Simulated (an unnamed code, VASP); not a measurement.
# Te2Mo in VASP and in the unnamed code

```
CELL_PARAMETERS angstrom
3.45061 0.00000 0.00000
0.00000 6.32072 0.00000
0.00000 0.00000 13.65186
ATOMIC_POSITIONS crystal
Te 0.50000 0.71102 0.90343
Te 0.00000 0.28898 0.40343
Te 0.00000 0.64294 0.65779
Te 0.50000 0.35706 0.15779
Te 0.50000 0.14677 0.61101
Te 0.00000 0.85323 0.11101
Te 0.00000 0.20485 0.85712
Te 0.50000 0.79515 0.35712
Mo 0.00000 0.46272 0.01459
Mo 0.50000 0.53728 0.51459
Mo 0.50000 0.10152 0.00025
Mo 0.00000 0.89848 0.50025
```

Alike in both runs: functional PBEsol; k mesh 10 × 6 × 4; occupations gaussian, width 0.1 eV; no spin polarisation.

The unnamed code relaxed the structure, and its values are those at the end. VASP's run is a single point on that final structure, the one shown.

|  | VASP | unnamed code |
| --- | --- | --- |
| version | VASP 6.6.1 | unnamed code |
| potentials or method | VASP PAW PBE potentials, release 64 (Te, Mo_sv) | scalar-relativistic, plane waves, PAW |
| plane-wave cutoff (eV) | 500 | 420 |
| valence electrons in the cell | 104 | 184 |

The unnamed code gave:

| Quantity | Value |
| --- | --- |
| gap on the k mesh at the Fermi level (eV) | none |
| pressure (GPa) | 0.0 |
| rms of the force components (eV/Å) | 0.001 |

Estimate VASP's values.

gap on the k mesh at the Fermi level (eV): none; pressure (GPa): 0.1; rms of the force components (eV/Å): 0.012.

VASP's potentials were made for PBE, not for PBEsol. A gap of «none» marks a metal or a gap that the smearing closes. VASP's potentials hold 104 valence electrons a cell and the unnamed code's 184, so a difference there can come from the potentials and not from the codes.

Neither program's run includes spin-orbit coupling.

Cost of the runs:

- unnamed code: 264 s of wall time on 8 threads of an Intel Xeon Platinum 8259CL (Skylake/Cascade Lake), started by `dft run input.yaml --threads 8 --pin off --max-ram 22528MiB --backend cpu --events-out ev --progress --plain --runs-dir out`.

Each time is that of a single run on a host shared with other jobs, which can slow it. The unnamed code's time covers its whole relaxation, of 9 steps. The unnamed code was a development build.
